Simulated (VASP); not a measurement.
Write the native input for VASP 6.6.1 that does the following.

```
Task                   : single point
Functional             : LDA
Potentials or basis    : VASP PAW LDA potentials, release 64 (Se)
Cutoff                 : 520 eV
k mesh                 : 18 × 18 × 18
Occupations            : gaussian, width 0.15 eV
Spin                   : no spin polarisation
Dipole correction      : no
Further INCAR settings : ALGO = Normal; EDIFF = 1e-06; NBANDS = 9
```

The structure of Se lies in POSCAR:

```
Se
1.0
    3.1549091414      0.0000000000      0.0000000000
    0.0000000000      3.1549091414      0.0000000000
    0.0000000000      0.0000000000      2.2305207630
Se
1
Direct
    0.0000000000      0.0000000000      0.0000000000
```

This cell differs from its parent crystal: ratio of the length along z to the lengths across it x 0.707, volume and fractional coordinates fixed.

One way to write it, as run:

INCAR

```
SYSTEM = Se
ALGO = Normal
EDIFF = 1E-6
ENCUT = 520
ISIF = 2
ISMEAR = 0
LASPH = .True.
LCHARG = .False.
LREAL = .False.
LWAVE = .False.
NBANDS = 9
NELM = 60
PREC = Accurate
SIGMA = 0.15
```

KPOINTS

```
k-points
0
Gamma
  18 18 18
  0 0 0
```

Potentials or basis: VASP PAW LDA potentials, release 64 (Se).

Run with:

```bash
$ cat potpaw_LDA.64/Se/POTCAR > POTCAR
$ mpirun -np 1 vasp_std > vasp.out
```

Results of the run:

| Property | Result |
| --- | --- |
| Pressure | 14.8 GPa |
| Band gap on the k mesh | zero (bands 3 and 4 overlap by 5.11 eV) |

Caveat: the stress differs along the axes, from -1 to 46 GPa.

It took 31 s on 1 thread of Intel(R) Xeon(R) Platinum 8488C (Sapphire Rapids), on a shared host, peak memory 0.2 GiB.
